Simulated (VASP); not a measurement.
Input of a VASP 6.6.1 run:

Contents of INCAR:

```
  ALGO = Fast
  EDIFF = 1E-6
  ENCUT = 520
  GGA = PS
  ISIF = 2
  ISMEAR = 0
  LASPH = True
  LCHARG = True
  LELF = True
  LREAL = False
  LVHAR = True
  LWAVE = False
  NBANDS = 21
  NELM = 80
  PREC = Accurate
  SIGMA = 0.15
```

File KPOINTS:

```
k-points
0
Gamma
  24 24 24
```

Contents of POSCAR:

```
Mo
1.0
    2.7423354246      0.0000000000      0.0000000000
    1.3711677123     -2.3749321434     -2.4920710754
    1.3711677123      2.3749321434     -2.4920710754
Mo
2
Direct
    0.8776284428      0.2500000000      0.2500000000
    0.1223715572      0.7500000000      0.7500000000
```

Potentials or basis: VASP PAW PBE potentials, release 64 (Mo_sv).

Launch:

```console
$ cat potpaw_PBE.64/Mo_sv/POTCAR > POTCAR
$ mpirun -np 1 vasp_std > vasp.out
```

(1) Predict the band gap on the k mesh.

(2) Estimate the largest force.

(3) Predict the pressure.

Results:

(1) zero (bands 14 and 15 overlap by 2.45 eV).

(2) 0.032 eV/Å.

(3) 3.3 GPa.

Caveat: the cell differs from its parent crystal (atoms displaced along a vibrational mode); the stress differs along the axes, from -6 to 14 GPa; the PAW data sets were made with another functional, which shifts forces and pressure a little.

Timing: the PBEsol single point behind this (2 atoms in its input) needed 8.3 min (wall time) on one MPI rank of Intel Xeon 6975P-C (Granite Rapids). The host was shared, so the time is rough.
